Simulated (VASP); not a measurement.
# Rb (Fd-3m) in VASP: notebook

Runs on Rb. Level: LDA. Tasks: single point.

Everything below comes from runs of VASP 6.6.1. Logs are shortened: lines on timing, memory, paths and dates and some standing lists are left out, and cuts for length are marked.

### 1 The cell of the first run

It takes space group Fd-3m (No. 227, cubic). Conventional cell: a = 8.047 Å, b = 8.047 Å, c = 8.047 Å, α = 90.00°, β = 90.00°, γ = 90.00°. Within 4.6 Å of Rb (site symmetry -43m) lie 4 Rb at 3.48 Å.

This isn't the form of Rb at room conditions, which is bcc.

### 2 Single point, LDA

Contents of INCAR:

```
SYSTEM = Rb
  PREC = Accurate
  ENCUT = 500
  EDIFF = 1E-6
  ISMEAR = -1
  SIGMA = 0.08
  LREAL = .FALSE.
  LASPH = .TRUE.
  NELM = 120
  ALGO = Normal
  ISIF = 2
  LWAVE = .FALSE.
  LCHARG = .FALSE.
  GGA = CA
  NBANDS = 16
  GGA_COMPAT = .FALSE.
```

Contents of KPOINTS:

```
regular mesh
0
G
  7 7 7
  0 0 0
```

Contents of POSCAR:

```
Rb
1.0
    0.0000000000      4.0235241792      4.0235241792
    4.0235241792      0.0000000000      4.0235241792
    4.0235241792      4.0235241792      0.0000000000
Rb
2
Direct
   -0.1250000000     -0.1250000000     -0.1250000000
    0.1250000000      0.1250000000      0.1250000000
```

Potentials or basis: VASP PAW LDA potentials, release 64 (Rb_sv).

Command:

```sh
$ cat potpaw_LDA.64/Rb_sv/POTCAR > POTCAR
$ mpirun -np 1 vasp_std > vasp.out
```

OUTCAR:

```text
SYSTEM = Rb
   PREC = Accurate
   ENCUT = 500
   EDIFF = 1E-6
   ISMEAR = -1
   LREAL = .FALSE.
   LASPH = .TRUE.
   NELM = 120
   ISIF = 2
   GGA = CA

 ion  position               nearest neighbor table
   1  0.875  0.875  0.875-   2 3.48   2 3.48   2 3.48   2 3.48
   2  0.125  0.125  0.125-   1 3.48   1 3.48   1 3.48   1 3.48

  LATTYP: Found a face centered cubic cell.
 ALAT       =     8.0470483584

  Lattice vectors:

 A1 = (   0.0000000000,   4.0235241792,   4.0235241792)
 A2 = (   4.0235241792,   0.0000000000,   4.0235241792)
 A3 = (   4.0235241792,   4.0235241792,   0.0000000000)

Analysis of symmetry for initial positions (statically):
=====================================================================
 Subroutine PRICEL returns:
 Original cell was already a primitive cell.

 Routine SETGRP: Setting up the symmetry group for a
 face centered cubic supercell.

 Subroutine GETGRP returns: Found 48 space group operations
 (whereof 12 operations were pure point group operations)
 out of a pool of 48 trial point group operations.

The static configuration has the point symmetry D_3d.
 The point group associated with its full space group is O_h .

Analysis of symmetry for dynamics (positions and initial velocities):
=====================================================================
 Subroutine PRICEL returns:
 Original cell was already a primitive cell.

 Routine SETGRP: Setting up the symmetry group for a
 face centered cubic supercell.

 Subroutine GETGRP returns: Found 48 space group operations
 (whereof 12 operations were pure point group operations)
 out of a pool of 48 trial point group operations.

The dynamic configuration has the point symmetry D_3d.
 The point group associated with its full space group is O_h .

 Subroutine INISYM returns: Found 48 space group operations
 (whereof 12 operations are pure point group operations),
 and found     1 'primitive' translations

----------------------------------------------------------------------------------------

                                     Primitive cell

  volume of cell :     130.2716

  direct lattice vectors                    reciprocal lattice vectors
     0.000000000  4.023524179  4.023524179    -0.124269167  0.124269167  0.124269167
     4.023524179  0.000000000  4.023524179     0.124269167 -0.124269167  0.124269167
     4.023524179  4.023524179  0.000000000     0.124269167  0.124269167 -0.124269167

  length of vectors
     5.690122463  5.690122463  5.690122463     0.215240512  0.215240512  0.215240512

  position of ions in fractional coordinates (direct lattice)
     0.875000000  0.875000000  0.875000000
     0.125000000  0.125000000  0.125000000

  ion indices of the primitive-cell ions
   primitive index   ion index
                 1           1
                 2           2

----------------------------------------------------------------------------------------

 KPOINTS: regular mesh

Automatic generation of k-mesh.
 Grid dimensions read from file:
 generate k-points for:    7    7    7

 Generating k-lattice:

  Cartesian coordinates                     Fractional coordinates (reciprocal lattice)
    -0.017752738  0.017752738  0.017752738     0.142857143  0.000000000  0.000000000
     0.017752738 -0.017752738  0.017752738     0.000000000  0.142857143  0.000000000
     0.017752738  0.017752738 -0.017752738     0.000000000  0.000000000  0.142857143

  Length of vectors
     0.030748645  0.030748645  0.030748645

  Shift w.r.t. Gamma in fractional coordinates (k-lattice)
     0.000000000  0.000000000  0.000000000

 Subroutine IBZKPT returns following result:
 ===========================================

 Found     20 irreducible k-points:

 Following reciprocal coordinates:
            Coordinates               Weight
  0.000000  0.000000  0.000000      1.000000
  0.142857  0.000000  0.000000      8.000000
  0.285714  0.000000  0.000000      8.000000
  0.428571  0.000000  0.000000      8.000000
  0.142857  0.142857  0.000000      6.000000
  0.285714  0.142857  0.000000     24.000000
[... 12 lines left out ...]
 -0.428571  0.428571  0.142857     24.000000
 -0.285714  0.428571  0.142857     24.000000
   k-points           NKPTS =     20   k-points in BZ     NKDIM =     20   number of bands    NBANDS=     16
   number of dos      NEDOS =    301   number of ions     NIONS =      2
   total plane-waves  NPLWV =  74088
   dimension x,y,z NGX =    42 NGY =   42 NGZ =   42
   dimension x,y,z NGXF=    84 NGYF=   84 NGZF=   84
   ions per type =               2
   NGX,Y,Z   is equivalent  to a cutoff of  12.27, 12.27, 12.27 a.u.
   NGXF,Y,Z  is equivalent  to a cutoff of  24.54, 24.54, 24.54 a.u.
 SYSTEM =  Rb
   PREC   = accura    normal or accurate (medium, high low for compatibility)
   ISTART =      0    job   : 0-new  1-cont  2-samecut
   ICHARG =      2    charge: 1-file 2-atom 10-const
   ISPIN  =      1    spin polarized calculation?
   LNONCOLLINEAR =      F non collinear calculations
   LSORBIT =      F    spin-orbit coupling
   LASPH  =      T    aspherical Exc in radial PAW
   ENCUT  =  500.0 eV  36.75 Ry    6.06 a.u.  10.37 10.37 10.37*2*pi/ulx,y,z
   NELM   =    120;   NELMIN=  2; NELMDL= -5     # of ELM steps
   EDIFF  = 0.1E-05   stopping-criterion for ELM
   LREAL  =      F    real-space projection
   EDIFFG = 0.1E-04   stopping-criterion for IOM
   NSW    =      0    number of steps for IOM
   IBRION =     -1    ionic relax: 0-MD 1-quasi-New 2-CG
   NFREE  =      0    steps in history (QN), initial steepest desc. (CG)
   ISIF   =      2    stress and relaxation
   ISYM   =      2    0-nonsym 1-usesym 2-fastsym
   POTIM  = 0.5000    time-step for ionic-motion
   TEBEG  =    0.0;   TEEND  =   0.0 temperature during run
   PSTRESS=    0.0 pullay stress
   NELECT =      18.0000    total number of electrons
   NUPDOWN=      -1.0000    fix difference up-down
   EMIN   =  10.00;   EMAX   =-10.00  energy-range for DOS
   EFERMI =   0.00;   METHOD = LEGACY
   ISMEAR =    -1;   SIGMA  =   0.08  broadening in eV -4-tet -1-fermi 0-gaus
   EFERMI_NEDOS =   21; number of points for ismear=-14 and -15
   IALGO  =     38    algorithm
   IMIX   =      4    mixing-type and parameters
     AMIX     =   0.40;   BMIX     =  1.00
     AMIX_MAG =   1.60;   BMIX_MAG =  1.00
  volume/ion in A,a.u.               =      65.14       439.56
  Fermi-wavevector in a.u.,A,eV,Ry     =   0.846348  1.599366  9.745924  0.716305
  Thomas-Fermi vector in A             =   1.961681
   LORBIT       =      0    0 simple, 1 ext, 2 COOP (PROOUT), +10 PAW based schemes
   GGA     = CA    functional components
   LHFCALC =     F    Hartree Fock is set to
   AEXX    =    0.0000 exact exchange contribution
   IVDW    =     0    specifies the selected vdW correction
   LEPSILON=     F    determine dielectric tensor
   LRPA    =     F    only Hartree local field effects (RPA)
 non-spin polarized calculation
  energy-cutoff  :      500.00
  volume of cell :      130.27
 maximum number of plane-waves:      3338
 NGX is ok and might be reduce to    42

 number of electron      18.0000000 magnetization

 Free energy of the ion-electron system (eV)
  ---------------------------------------------------
  ext. energy  EPLUGINS =         0.00000000
  ---------------------------------------------------
  free energy    TOTEN  =        -1.16723577 eV

  energy without entropy =       -1.12287651  energy(sigma->0) =       -1.14505614

 E-fermi :   0.7578     XC(G=0):  -6.5636

 val. band max:        0.7017392206   @ k =  -0.4286   0.1429   0.0000
 cond. band min:       0.7957286487   @ k =  -0.2857   0.4286   0.1429
 fundamental gap:      0.0939894281
 Fermi energy:         0.7577956811

 k-point     1 :       0.0000    0.0000    0.0000
  band No.  band energies     occupation
      1     -28.8070      2.00000
      2     -28.5664      2.00000
      3     -13.1561      2.00000
      4     -13.1561      2.00000
      5     -13.1561      2.00000
      6     -12.5869      2.00000
[... 8 lines left out ...]
     15       3.9253      0.00000
     16       3.9253      0.00000

 k-point     2 :       0.1429    0.0000    0.0000
  band No.  band energies     occupation
      1     -28.7983      2.00000
      2     -28.5753      2.00000
      3     -13.1721      2.00000
      4     -13.1721      2.00000
      5     -13.1611      2.00000
      6     -12.5869      2.00000
[... 8 lines left out ...]
     15       3.5083      0.00000
     16       3.9114      0.00000

 k-point     3 :       0.2857    0.0000    0.0000
  band No.  band energies     occupation
      1     -28.7757      2.00000
      2     -28.5987      2.00000
      3     -13.2050      2.00000
      4     -13.2050      2.00000
      5     -13.1744      2.00000
      6     -12.5844      2.00000
[... 8 lines left out ...]
     15       3.7107      0.00000
     16       4.2046      0.00000

 k-point     4 :       0.4286    0.0000    0.0000
  band No.  band energies     occupation
      1     -28.7518      2.00000
      2     -28.6230      2.00000
      3     -13.2291      2.00000
      4     -13.2291      2.00000
      5     -13.1868      2.00000
      6     -12.5799      2.00000
[... 8 lines left out ...]
     15       3.6111      0.00000
     16       4.7362      0.00000
[... 248 lines left out ...]
 k-point    18 :      -0.4286    0.2857    0.1429
  band No.  band energies     occupation
      1     -28.7301      2.00000
      2     -28.6451      2.00000
      3     -13.3130      2.00000
      4     -13.2673      2.00000
      5     -13.0352      2.00000
      6     -12.7272      2.00000
[... 8 lines left out ...]
     15       4.0458      0.00000
     16       4.3115      0.00000

 k-point    19 :      -0.4286    0.4286    0.1429
  band No.  band energies     occupation
      1     -28.7118      2.00000
      2     -28.6636      2.00000
      3     -13.3144      2.00000
      4     -13.3007      2.00000
      5     -12.9531      2.00000
      6     -12.8174      2.00000
[... 8 lines left out ...]
     15       4.0895      0.00000
     16       4.1480      0.00000

 k-point    20 :      -0.2857    0.4286    0.1429
  band No.  band energies     occupation
      1     -28.7044      2.00000
      2     -28.6710      2.00000
      3     -13.3264      2.00000
      4     -13.2956      2.00000
      5     -12.9486      2.00000
      6     -12.8165      2.00000
[... 8 lines left out ...]
     15       4.1735      0.00000
     16       4.1910      0.00000

------------------------ aborting loop because EDIFF is reached ----------------------------------------

  FORCE on cell =-STRESS in cart. coord.  units (eV):
  Direction    XX          YY          ZZ          XY          YZ          ZX
  --------------------------------------------------------------------------------------
  -------------------------------------------------------------------------------------
  Total        1.4237337      1.4237337      1.4237337      0.0000000     -0.0000000      0.0000000
  in kB       17.5101351     17.5101351     17.5101351      0.0000000     -0.0000000      0.0000000
  external PRESSURE =      17.5101351 kB  Pullay stress =       0.0000000 kB

 VOLUME and BASIS-vectors are now :
 -----------------------------------------------------------------------------
  energy-cutoff  :      500.00
  volume of cell :      130.27
      direct lattice vectors                 reciprocal lattice vectors
     0.000000000  4.023524179  4.023524179    -0.124269167  0.124269167  0.124269167
     4.023524179  0.000000000  4.023524179     0.124269167 -0.124269167  0.124269167
     4.023524179  4.023524179  0.000000000     0.124269167  0.124269167 -0.124269167

 POSITION                                       TOTAL-FORCE (eV/Angst)
 -----------------------------------------------------------------------------------
      7.04117      7.04117      7.04117         0.000000     -0.000000     -0.000000
      1.00588      1.00588      1.00588        -0.000000      0.000000      0.000000
 -----------------------------------------------------------------------------------
    total drift:                                0.000000      0.000000      0.000000

  FREE ENERGIE OF THE ION-ELECTRON SYSTEM (eV)
  ---------------------------------------------------
  free  energy   TOTEN  =        -1.1672357714 eV

  energy  without entropy=       -1.1228765075  energy(sigma->0) =       -1.14505614
```

Wall time 44 s (1 thread of Intel Xeon (Emerald Rapids), shared host); peak memory 0.2 GiB.

Results:

- Free energy: -1.1672 eV
- Pressure: 1.8 GPa
- Band gap on the k mesh: zero (bands 9 and 10 overlap by 0.10 eV)

### 3 Single point, LDA (88.82 Å³/atom)

This run uses another cell than the first one, of 88.82 Å³/atom.

Contents of INCAR:

```
PREC     = Accurate       # precision mode
ENCUT    = 500            # plane-wave cutoff, eV
EDIFF    = 1E-6           # SCF threshold, eV
ISMEAR   = -1             # smearing method
SIGMA    = 0.08           # smearing width, eV
LREAL    = F              # projectors in reciprocal space
LASPH    = T              # aspherical terms in the spheres
NELM     = 120            # most SCF steps
ALGO     = Normal         # electronic algorithm
ISIF     = 2              # what is computed and relaxed
LWAVE    = F              # write WAVECAR
LCHARG   = F              # write CHGCAR
NBANDS   = 16             # bands
GGA_COMPAT= F
```

Contents of KPOINTS:

```
Automatic mesh
0
Gamma
  7 7 7
```

Contents of POSCAR:

```
Rb
1.0
    0.0000000000      4.4617593269      4.4617593269
    4.4617593269      0.0000000000      4.4617593269
    4.4617593269      4.4617593269      0.0000000000
Rb
2
Direct
   -0.1250000000     -0.1250000000     -0.1250000000
    0.1250000000      0.1250000000      0.1250000000
```

Potentials or basis: VASP PAW LDA potentials, release 64 (Rb_sv).

Command:

```sh
$ cat potpaw_LDA.64/Rb_sv/POTCAR > POTCAR
$ mpirun -np 1 vasp_std > vasp.out
```

Wall time 64 s (1 thread of Intel Xeon (Emerald Rapids), shared host); peak memory 0.25 GiB.

Results (log left out):

| Property | Result |
| --- | --- |
| Free energy | -1.4859 eV |
| Pressure | 0.6 GPa |
| Band gap on the k mesh | zero (bands 9 and 10 overlap by 0.13 eV) |

Levels at points of the mesh, in eV from the Fermi level:
```tsv
k point	band 6	band 7	band 8	band 9	band 10	band 11	band 12	band 13
(0.00, 0.00, 0.00)	-13.33	-13.33	-13.33	-2.12	2.06	2.06	2.20	2.20
```

### 4 Single point, LDA, collinear spin

This run uses another cell than the first one, of 100.66 Å³/atom.

Contents of INCAR:

```
SYSTEM = Rb
  ALGO = Normal
  EDIFF = 1E-6
  ENCUT = 500
  GGA = CA
  GGA_COMPAT = .FALSE.
  ISIF = 2
  ISMEAR = 1
  ISPIN = 2
  LASPH = .TRUE.
  LCHARG = .FALSE.
  LORBIT = 11
  LREAL = .FALSE.
  LWAVE = .FALSE.
  MAGMOM = -0.01 -0.01
  NBANDS = 20
  NELM = 200
  PREC = Accurate
  SIGMA = 0.001
```

Contents of KPOINTS:

```
k-points
0
G
  7 7 7
  0 0 0
```

Contents of POSCAR:

```
Rb
1.0
    0.0000000000      4.6518463431      4.6518463431
    4.6518463431      0.0000000000      4.6518463431
    4.6518463431      4.6518463431      0.0000000000
Rb
2
Direct
   -0.1250000000     -0.1250000000     -0.1250000000
    0.1250000000      0.1250000000      0.1250000000
```

Command:

```sh
$ cat potpaw_LDA.64/Rb_sv/POTCAR > POTCAR
$ mpirun -np 1 vasp_std > vasp.out
```

It took 3 min on 1 thread of Intel Xeon (Emerald Rapids), shared host; peak memory 0.32 GiB.

It converged, with:

- Free energy: -1.5265 eV
- Pressure: 0.3 GPa
- Net moment: -0.07 μB per cell
- Valence electrons inside the program's atomic spheres: Rb 7.28

Levels at points of the mesh, in eV from the Fermi level:
Spin up:
```csv
k point,band 5,band 6,band 7,band 8,band 9,band 10,band 11,band 12,band 13,band 14
"(0.00, 0.00, 0.00)",-13.49,-13.29,-13.29,-13.29,-1.94,2.12,2.12,2.16,2.16,2.16
```
Spin down:
```csv
k point,band 7,band 8,band 9,band 10,band 11,band 12
"(0.00, 0.00, 0.00)",-13.29,-13.29,-1.97,2.10,2.10,2.14
```

### 5 Summary

| spin | cell | smearing | gap on the mesh (eV) | pressure (GPa) |
| --- | --- | --- | --- | --- |
| off | a = 5.690 Å, angles 60.0°, 2 atoms | fermi-dirac 0.08 eV | none | 1.8 |
| off | a = 6.310 Å, angles 60.0°, 2 atoms | fermi-dirac 0.08 eV | none | 0.6 |
| collinear | a = 6.579 Å, angles 60.0°, 2 atoms | methfessel-paxton 0.001 eV | none | 0.3 |

Alike in all rows: task single point; level LDA; potentials or basis VASP PAW LDA potentials, release 64 (Rb_sv); k mesh 7 × 7 × 7; cutoff (eV) 500.

Absolute energies hang on the potentials; compare differences alone.

The gap in the log of VASP goes by the Fermi energy; the results here count the filled bands.